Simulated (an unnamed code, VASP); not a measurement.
## CdSe in VASP and in the unnamed code

```
Cd Se
1.0
     4.25235    0.00000    0.00000
     0.00000    6.92937    0.00000
     0.00000    0.00000    7.36178
Cd Se
4 4
Direct
  0.50000 0.00000 0.00000
  0.00000 0.50000 0.16667
  0.00000 0.00000 0.50000
  0.50000 0.50000 0.66666
  0.50000 0.62300 0.00000
  0.00000 0.12300 0.16667
  0.00000 0.62300 0.50000
  0.50000 0.12300 0.66666
```

Alike in both runs: task single point; functional LDA; k mesh 4 × 4 × 4; occupations gaussian, width 0.1 eV; no spin polarisation.

|  | VASP | unnamed code |
| --- | --- | --- |
| version | VASP 6.6.1 | unnamed code |
| potentials or method | VASP PAW LDA potentials, release 64 (Cd, Se) | scalar-relativistic, plane waves, PAW |
| plane-wave cutoff (eV) | 500 | 420 |
| valence electrons in the cell | 72 | 144 |

```csv
,VASP,unnamed code,unnamed code less VASP
gap on the k mesh at the Fermi level (eV),0.50,0.47,-0.033
least direct gap on the mesh (eV),0.50,0.47,-0.033
pressure (GPa),0.5,0.0,-0.49
rms of the force components (eV/Å),0.026,0.025,-0.0016
```

The unnamed code warns that its potentials were made for another functional, while VASP's fit it. LDA's correlation is that of Perdew and Zunger in VASP and of Perdew and Wang (1992) in the unnamed code. VASP's potentials hold 72 valence electrons a cell and the unnamed code's 144, so a difference there can come from the potentials and not from the codes. The unnamed code's warnings: structure snapped to symmetry.

Run times:

- unnamed code: 6.4 s of wall time on 4 threads of an Intel Xeon Platinum 8488C (Sapphire Rapids), started by `dft run input.yaml --threads 4 --pin off --max-ram 12288MiB --backend cpu --events-out ev --progress --plain --runs-dir out`.

Each time is that of a single run on a host shared with other jobs, which can slow it. A run may also have computed things that aren't shown. The unnamed code was a development build. These times show the scale of the cost.
